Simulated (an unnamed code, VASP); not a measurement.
**CdCuC4N4: VASP beside the unnamed code**

The input INCAR:

```
ALGO = Normal
EDIFF = 1E-7
ENCUT = 520
GGA = PE
ISIF = 2
ISMEAR = 0
ISPIN = 2
LASPH = True
LCHARG = True
LELF = True
LMAXMIX = 4
LORBIT = 11
LREAL = False
LVHAR = True
LWAVE = False
MAGMOM = 0 1 0 0 0 0 0 0 0 0
NBANDS = 44
NELM = 150
PREC = Accurate
SIGMA = 0.1
```

File KPOINTS:

```
k-points
0
Gamma
  4 4 4
```

POSCAR

```
CdCuC4N4
1.0
    5.9865449400      0.0000000000      0.0000000000
    0.0000000000      5.9865449400      0.0000000000
    0.0000000000      0.0000000000      5.9865449400
Cd Cu C N
1 1 4 4
Direct
    0.5000000000      0.5000000000      0.5000000000
    0.0000000000      0.0000000000      0.0000000000
    0.1848780000      0.1848780000      0.1848780000
    0.1848780000      0.8151220000      0.8151220000
    0.8151220000      0.1848780000      0.8151220000
    0.8151220000      0.8151220000      0.1848780000
    0.2977143400      0.2977143400      0.2977143400
    0.2977143400      0.7022856600      0.7022856600
    0.7022856600      0.2977143400      0.7022856600
    0.7022856600      0.7022856600      0.2977143400
```

Input for the unnamed code:

```yaml
crystal:
  lattice:
    - [5.98654494, 0.0, 0.0]
    - [0.0, 5.98654494, 0.0]
    - [0.0, 0.0, 5.98654494]
  atoms:
    - { symbol: Cd, position: [0.5, 0.5, 0.5] }
    - { symbol: Cu, position: [0.0, 0.0, 0.0], spin: 1.0 }
    - { symbol: C, position: [0.184878, 0.184878, 0.184878] }
    - { symbol: C, position: [0.184878, 0.815122, 0.815122] }
    - { symbol: C, position: [0.815122, 0.184878, 0.815122] }
    - { symbol: C, position: [0.815122, 0.815122, 0.184878] }
    - { symbol: "N", position: [0.29771434, 0.29771434, 0.29771434] }
    - { symbol: "N", position: [0.29771434, 0.70228566, 0.70228566] }
    - { symbol: "N", position: [0.70228566, 0.29771434, 0.70228566] }
    - { symbol: "N", position: [0.70228566, 0.70228566, 0.29771434] }
basis:
  ecutwfc: 420
kpoints:
  mp_grid: { grid: [4, 4, 4] }
hamiltonian:
  xc: pbe
scf:
  occupations: { method: gaussian, width: 0.1 }
  lower_state_search: "off"
output:
  forces: true
  stress: true
  eigenvalues: true
  populations: true
magnetization:
  spin_polarized: true
```

Alike in both runs: task single point; functional PBE; k mesh 4 × 4 × 4; occupations gaussian, width 0.1 eV; collinear spin.

```csv
,VASP,unnamed code
version,VASP 6.6.1,unnamed code
potentials or method,"VASP PAW PBE potentials, release 64 (Cd, Cu, C, N)","scalar-relativistic, plane waves, PAW"
plane-wave cutoff (eV),520,420
valence electrons in the cell,59,75
```

|  | VASP | unnamed code | unnamed code less VASP |
| --- | --- | --- | --- |
| gap on the k mesh at the Fermi level (eV) | none | none | - |
| pressure (GPa) | 3.0 | 2.3 | -0.65 |
| rms of the force components (eV/Å) | 0.355 | 0.495 | +0.1393 |
| net moment per atom (μB) | 0.10 | 0.10 | 0.000 |
| size of the moment on the site where the two differ most (μB) | 0.50 | 0.46 | -0.038 |

Site moments also hang on the region over which each program counts them. Atom by atom the forces differ by 0.158 eV/Å (rms over components). A gap of «none» marks a metal or a gap that the smearing closes. VASP's potentials hold 59 valence electrons a cell and the unnamed code's 75, so a difference there can come from the potentials and not from the codes.

Noted on VASP's run: the standard files for N, O and F lose accuracy on very short bonds.

How long it took:

|  | VASP | unnamed code |
| --- | --- | --- |
| wall time | not given | 31 s |
| run on | 1 core | 1 thread |
| processor | Intel Xeon 8259CL | Intel Xeon Platinum 8375C (Ice Lake) |
| launch command | `mpirun -np 1 vasp_std > vasp.out` | `dft run input.yaml --threads 1 --pin off --max-ram 2560MiB --backend cpu --events-out ev --progress --plain --runs-dir out` |

Each run was timed once on a host shared with other jobs, which can slow it. A run may also have computed things that aren't shown. The unnamed code was a development build.
